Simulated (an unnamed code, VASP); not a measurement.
**Al2Cu: VASP beside the unnamed code**

INCAR

```
SYSTEM = Al2Cu
  PREC = Accurate
  ENCUT = 520
  EDIFF = 1E-6
  ISMEAR = 0
  SIGMA = 0.15
  LREAL = .False.
  LASPH = .True.
  NELM = 100
  ALGO = Fast
  ISIF = 2
  LWAVE = .False.
  LCHARG = .False.
  GGA = CA
  NBANDS = 16
```

The input KPOINTS:

```
regular mesh
0
Gamma
  10 10 14
  0 0 0
```

Contents of POSCAR:

```
Al2Cu
1.0
    4.2309000000      0.0000000000      0.0000000000
    0.0000000000      4.2309000000      0.0000000000
    0.0000000000      0.0000000000      2.8213781230
Al Cu
2 1
Direct
    0.5000000000      0.0000000000      0.5000000000
    0.0000000000      0.5000000000      0.5000000000
    0.0000000000      0.0000000000      0.0000000000
```

Input for the unnamed code:

```yaml
crystal:
  lattice:
    - [4.2309, 0.0, 0.0]
    - [0.0, 4.2309, 0.0]
    - [0.0, 0.0, 2.821378123]
  atoms:
    - { symbol: Al, position: [0.5, 0.0, 0.5] }
    - { symbol: Al, position: [0.0, 0.5, 0.5] }
    - { symbol: Cu, position: [0.0, 0.0, 0.0] }
basis:
  ecutwfc: 520.0
kpoints:
  mp_grid: { grid: [10, 10, 14] }
hamiltonian:
  xc: lda
  pseudopotentials: { kind: paw, paw: { folder: soft_1 } }
scf:
  occupations: { method: gaussian, width: 0.15 }
output:
  forces: true
  stress: true
  eigenvalues: true
```

Alike in both runs: task single point; functional LDA; k mesh 10 × 10 × 14; occupations gaussian, width 0.15 eV; no spin polarisation.

|  | VASP | unnamed code |
| --- | --- | --- |
| version | VASP 6.6.1 | unnamed code |
| potentials or method | VASP PAW LDA potentials, release 64 (Al, Cu) | scalar-relativistic, plane waves, PAW |
| plane-wave cutoff (eV) | 520 | 520 |
| valence electrons in the cell | 17 | 25 |

VASP gave:

* gap on the k mesh at the Fermi level (eV): none
* pressure (GPa): -6.9
* traceless stress, the component that is largest in VASP (GPa): 1.36

Task: What did the unnamed code give for the same quantities?

Result: gap on the k mesh at the Fermi level (eV): none; pressure (GPa): -7.4; traceless stress, the component that is largest in VASP (GPa): 1.39.

The unnamed code warns that its potentials were made for another functional, while VASP's fit it. LDA's correlation is that of Perdew and Zunger in VASP and of Perdew and Wang (1992) in the unnamed code. A gap of «none» marks a metal or a gap that the smearing closes. VASP's potentials hold 17 valence electrons a cell and the unnamed code's 25, so a difference there can come from the potentials and not from the codes.

How long it took:

- unnamed code: 11 s of wall time on 2 threads of an Arm Neoverse N1, started by `dft run input.yaml --threads 2 --pin off --max-ram 4096MiB --backend cpu --events-out ev --progress --plain --runs-dir out`.

Each run was timed once on a host shared with other jobs, which can slow it. A time includes anything else that the run computed. The unnamed code was a development build. These times show the scale of the cost.
